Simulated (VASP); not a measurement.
# SiCl3 in VASP: relaxation of the atoms with PBE+D3(BJ)

Aim: the relaxation of the atoms of SiCl3 with PBE+D3(BJ).

Everything below comes from runs of VASP 6.6.1. Logs are shortened: lines on timing, memory, paths and dates and some standing lists are left out, and cuts for length are marked.

### 1 The cell of the first run

The cell holds a molecule in a box, 4 atoms: a = 15.000 Å, b = 15.500 Å, c = 16.000 Å, α = 90.00°, β = 90.00°, γ = 90.00°.

### 2 Relaxation of the atoms, PBE+D3(BJ), collinear spin

The input, INCAR:

```
SYSTEM = SiCl3
PREC = Accurate
ENCUT = 520
EDIFF = 1E-6
ISMEAR = 0
SIGMA = 0.005
LREAL = .False.
LASPH = .True.
NELM = 150
ALGO = Normal
ISIF = 2
LWAVE = .False.
LCHARG = .False.
ISPIN = 2
MAGMOM = 1 0 0 0
LORBIT = 11
GGA = PE
IVDW = 12
IBRION = 2
NSW = 100
EDIFFG = -0.01
ISYM = 0
```

The input, KPOINTS:

```
Automatic mesh
0
Gamma
  1 1 1
  0 0 0
```

The input, POSCAR:

```
SiCl3
1.0
   15.0000000000      0.0000000000      0.0000000000
    0.0000000000     15.5000000000      0.0000000000
    0.0000000000      0.0000000000     16.0000000000
Si Cl
1 3
Direct
    0.5014835211      0.4989027168      0.4679021659
    0.6263117606      0.5008087349      0.5095067881
    0.4374318139      0.6063411837      0.5127825104
    0.4347729044      0.3939473646      0.5098085356
```

Potentials or basis: VASP PAW PBE potentials, release 64 (Si, Cl).

Started as:

```sh
> cat potpaw_PBE.64/Si/POTCAR potpaw_PBE.64/Cl/POTCAR > POTCAR
> mpirun -np 2 vasp_gam > vasp.out
```

OUTCAR:

```text
SYSTEM = SiCl3
   PREC = Accurate
   ENCUT = 520
   EDIFF = 1E-6
   ISMEAR = 0
   LREAL = .False.
   LASPH = .True.
   NELM = 150
   ISIF = 2
   ISPIN = 2
   LORBIT = 11
   GGA = PE
   IVDW = 12
   IBRION = 2
   NSW = 100
   EDIFFG = -0.01
   ISYM = 0
 IVDW          = 12

 ion  position               nearest neighbor table
   1  0.501  0.499  0.468-   2 1.99   4 2.02   3 2.05
   2  0.626  0.501  0.510-   1 1.99
   3  0.437  0.606  0.513-   1 2.05
   4  0.435  0.394  0.510-   1 2.02

IMPORTANT INFORMATION: All symmetrisations will be switched off!
NOSYMM: (Re-)initialisation of all symmetry stuff for point group C_1.

----------------------------------------------------------------------------------------

                                     Primitive cell

  volume of cell :    3720.0000

  direct lattice vectors                    reciprocal lattice vectors
    15.000000000  0.000000000  0.000000000     0.066666667  0.000000000  0.000000000
     0.000000000 15.500000000  0.000000000     0.000000000  0.064516129  0.000000000
     0.000000000  0.000000000 16.000000000     0.000000000  0.000000000  0.062500000

  length of vectors
    15.000000000 15.500000000 16.000000000     0.066666667  0.064516129  0.062500000

  position of ions in fractional coordinates (direct lattice)
     0.501483521  0.498902717  0.467902166
     0.626311761  0.500808735  0.509506788
     0.437431814  0.606341184  0.512782510
     0.434772904  0.393947365  0.509808536

  ion indices of the primitive-cell ions
   primitive index   ion index
                 1           1
                 2           2
                 3           3
                 4           4

----------------------------------------------------------------------------------------

 KPOINTS: Automatic mesh

Automatic generation of k-mesh.
 Grid dimensions read from file:
 generate k-points for:    1    1    1

 Generating k-lattice:

  Cartesian coordinates                     Fractional coordinates (reciprocal lattice)
     0.066666667  0.000000000  0.000000000     1.000000000  0.000000000  0.000000000
     0.000000000  0.064516129  0.000000000     0.000000000  1.000000000  0.000000000
     0.000000000  0.000000000  0.062500000     0.000000000  0.000000000  1.000000000

  Length of vectors
     0.066666667  0.064516129  0.062500000

  Shift w.r.t. Gamma in fractional coordinates (k-lattice)
     0.000000000  0.000000000  0.000000000

 Subroutine IBZKPT returns following result:
 ===========================================

 Found      1 irreducible k-points:

 Following reciprocal coordinates:
            Coordinates               Weight
  0.000000  0.000000  0.000000      1.000000
   k-points           NKPTS =      1   k-points in BZ     NKDIM =      1   number of bands    NBANDS=     18
   number of dos      NEDOS =    301   number of ions     NIONS =      4
   total plane-waves  NPLWV = ******
   dimension x,y,z NGX =   112 NGY =  120 NGZ =  120
   dimension x,y,z NGXF=   224 NGYF=  240 NGZF=  240
   ions per type =               1   3
   NGX,Y,Z   is equivalent  to a cutoff of  12.41, 12.87, 12.47 a.u.
   NGXF,Y,Z  is equivalent  to a cutoff of  24.83, 25.74, 24.94 a.u.
 SYSTEM =  SiCl3
   PREC   = accura    normal or accurate (medium, high low for compatibility)
   ISTART =      0    job   : 0-new  1-cont  2-samecut
   ICHARG =      2    charge: 1-file 2-atom 10-const
   ISPIN  =      2    spin polarized calculation?
   LNONCOLLINEAR =      F non collinear calculations
   LSORBIT =      F    spin-orbit coupling
   LASPH  =      T    aspherical Exc in radial PAW
   ENCUT  =  520.0 eV  38.22 Ry    6.18 a.u.  27.89 28.82 29.75*2*pi/ulx,y,z
   NELM   =    150;   NELMIN=  2; NELMDL= -5     # of ELM steps
   EDIFF  = 0.1E-05   stopping-criterion for ELM
   LREAL  =      F    real-space projection
   EDIFFG = -.1E-01   stopping-criterion for IOM
   NSW    =    100    number of steps for IOM
   IBRION =      2    ionic relax: 0-MD 1-quasi-New 2-CG
   NFREE  =      1    steps in history (QN), initial steepest desc. (CG)
   ISIF   =      2    stress and relaxation
   ISYM   =      0    0-nonsym 1-usesym 2-fastsym
   POTIM  = 0.5000    time-step for ionic-motion
   TEBEG  =    0.0;   TEEND  =   0.0 temperature during run
   PSTRESS=    0.0 pullay stress
   NELECT =      25.0000    total number of electrons
   NUPDOWN=      -1.0000    fix difference up-down
   EMIN   =  10.00;   EMAX   =-10.00  energy-range for DOS
   EFERMI =   0.00;   METHOD = LEGACY
   ISMEAR =     0;   SIGMA  =   0.01  broadening in eV -4-tet -1-fermi 0-gaus
   EFERMI_NEDOS =   21; number of points for ismear=-14 and -15
   IALGO  =     38    algorithm
   IMIX   =      4    mixing-type and parameters
     AMIX     =   0.40;   BMIX     =  1.00
     AMIX_MAG =   1.60;   BMIX_MAG =  1.00
  volume/ion in A,a.u.               =     930.00      6275.95
  Fermi-wavevector in a.u.,A,eV,Ry     =   0.308940  0.583812  1.298592  0.095444
  Thomas-Fermi vector in A             =   1.185198
   LORBIT       =     11    0 simple, 1 ext, 2 COOP (PROOUT), +10 PAW based schemes
   GGA     = PE    functional components
   LHFCALC =     F    Hartree Fock is set to
   AEXX    =    0.0000 exact exchange contribution
   IVDW    =    12    specifies the selected vdW correction
   LEPSILON=     F    determine dielectric tensor
   LRPA    =     F    only Hartree local field effects (RPA)
 conjugate gradient relaxation of ions
 spin polarized calculation
 Gauss-broadening in eV      SIGMA  =   0.01
  energy-cutoff  :      520.00
  volume of cell :     3720.00
 maximum number of plane-waves:     50071
 NGX is ok and might be reduce to   112

--------------------------------------- Ionic step        1  -------------------------------------------

 number of electron      24.9999999 magnetization       1.0000000

 Free energy of the ion-electron system (eV)
  ---------------------------------------------------
  ext. energy  EPLUGINS =         0.00000000
  ---------------------------------------------------
  free energy    TOTEN  =       -14.05217436 eV

  energy without entropy =      -14.05217436  energy(sigma->0) =      -14.05217436

------------------------ aborting loop because EDIFF is reached ----------------------------------------

 Edisp (eV)   -0.16033

 E8    (eV) :    -0.0672

  FORCE on cell =-STRESS in cart. coord.  units (eV):
  Direction    XX          YY          ZZ          XY          YZ          ZX
  --------------------------------------------------------------------------------------
  -------------------------------------------------------------------------------------
  Total       2.68572     1.20691     0.35542     0.23927    -0.27927     0.59552
  in kB       1.15672     0.51981     0.15307     0.10305    -0.12028     0.25649
  external pressure =        0.61 kB  Pullay stress =        0.00 kB
[... 103 lines left out ...]
  FREE ENERGIE OF THE ION-ELECTRON SYSTEM (eV)
  ---------------------------------------------------
  free  energy   TOTEN  =       -14.2647905460 eV

  energy  without entropy=      -14.2647905460  energy(sigma->0) =      -14.26479055

[... ionic steps 4 to 9 ...]

--------------------------------------- Ionic step       10  -------------------------------------------

 number of electron      25.0000001 magnetization       1.0000000

------------------------ aborting loop because EDIFF is reached ----------------------------------------

 Edisp (eV)   -0.15784

 E8    (eV) :    -0.0662
[... 73 lines left out ...]
  energy  without entropy=      -14.2723030021  energy(sigma->0) =      -14.27230300

--------------------------------------- Ionic step       12  -------------------------------------------

 number of electron      25.0000002 magnetization       1.0000000

 Free energy of the ion-electron system (eV)
  ---------------------------------------------------
  ext. energy  EPLUGINS =         0.00000000
  ---------------------------------------------------
  free energy    TOTEN  =       -14.11449334 eV

  energy without entropy =      -14.11449334  energy(sigma->0) =      -14.11449334

 E-fermi :  -5.7359     XC(G=0):  -0.4540

 val. band max:       -5.7799831082   @ k =   0.0000   0.0000   0.0000
 cond. band min:      -4.2122724132   @ k =   0.0000   0.0000   0.0000
 fundamental gap:      1.5677106950
 Fermi energy:        -5.7358516478

 spin component 1

 k-point     1 :       0.0000    0.0000    0.0000
  band No.  band energies     occupation
      1     -21.7151      1.00000
      2     -20.9015      1.00000
      3     -20.8998      1.00000
      4     -13.3106      1.00000
      5     -10.6079      1.00000
      6     -10.6066      1.00000
[... 10 lines left out ...]
     17      -0.3240      0.00000
     18       0.3302      0.00000
 Fermi energy:        -5.7358516478

 spin component 2

 k-point     1 :       0.0000    0.0000    0.0000
  band No.  band energies     occupation
      1     -21.5972      1.00000
      2     -20.7902      1.00000
      3     -20.7884      1.00000
      4     -13.0206      1.00000
      5     -10.4627      1.00000
      6     -10.4615      1.00000
[... 10 lines left out ...]
     17      -0.2135      0.00000
     18       0.4501      0.00000
[... 33 lines left out ...]
  FREE ENERGIE OF THE ION-ELECTRON SYSTEM (eV)
  ---------------------------------------------------
  free  energy   TOTEN  =       -14.2724164334 eV

  energy  without entropy=      -14.2724164334  energy(sigma->0) =      -14.27241643

 reached required accuracy - stopping structural energy minimisation

 total charge

# of ion       s       p       d       tot
------------------------------------------
    1        0.749   0.773   0.000   1.523
    2        1.607   3.524   0.000   5.131
    3        1.607   3.524   0.000   5.131
    4        1.607   3.524   0.000   5.131
--------------------------------------------------
tot          5.570  11.346   0.000  16.916

 magnetization (x)

# of ion       s       p       d       tot
------------------------------------------
    1        0.123   0.151   0.000   0.274
    2        0.004   0.079   0.000   0.083
    3        0.004   0.079   0.000   0.083
    4        0.004   0.079   0.000   0.083
--------------------------------------------------
tot          0.136   0.388   0.000   0.524
```

Wall time 32 min (2 MPI ranks of Intel Xeon Platinum 8488C (Sapphire Rapids), shared host); peak memory 2 GiB.

What came out:

* Free energy: -14.2724 eV
* Energy gained by relaxing: 15.0 meV/atom
* Ionic steps: 12
* Largest force after relaxing: 0.007 eV/Å
* Gap between the frontier levels: 1.57 eV
* Net moment: 1.00 μB per cell
* Site moments: Si +0.27; Cl +0.08 μB
* Valence electrons inside the program's atomic spheres: Si 1.52; Cl 5.13
* Dispersion energy per atom: -0.039 eV

Forces in eV/Å, atoms in the order of the input:
```
Si  -0.006  0.000 -0.004
Cl   0.006 -0.001  0.003
Cl  -0.001  0.002  0.001
Cl   0.001 -0.001  0.001
```

Step by step:
| step | energy change (eV) | largest force (eV/Å) | pressure (GPa) |
| --- | --- | --- | --- |
| 1 | 0.0000 | 1.3333 | 0.06 |
| 2 | -0.0376 | 0.7912 | -0.01 |
| 3 | -0.0523 | 0.3120 | 0.01 |
| 4 | -0.0565 | 0.1711 | 0.00 |
| 5 | -0.0565 | 0.1705 | 0.00 |
| 6 | -0.0582 | 0.1138 | 0.00 |
| 7 | -0.0595 | 0.0559 | 0.00 |
| 8 | -0.0596 | 0.0423 | 0.00 |
| 9 | -0.0597 | 0.0304 | 0.00 |
| 10 | -0.0597 | 0.0334 | 0.00 |
| 11 | -0.0598 | 0.0218 | 0.00 |
| 12 | -0.0599 | 0.0071 | 0.00 |

Final structure:
```yaml
crystal:
  lattice:
    - [15.00000, 0.00000, 0.00000]
    - [0.00000, 15.50000, 0.00000]
    - [0.00000, 0.00000, 16.00000]
  atoms:
    - { symbol: Si, position: [0.49979, 0.50037, 0.46787] }
    - { symbol: Cl, position: [0.62940, 0.49937, 0.50988] }
    - { symbol: Cl, position: [0.43590, 0.60850, 0.51234] }
    - { symbol: Cl, position: [0.43491, 0.39175, 0.50991] }
```
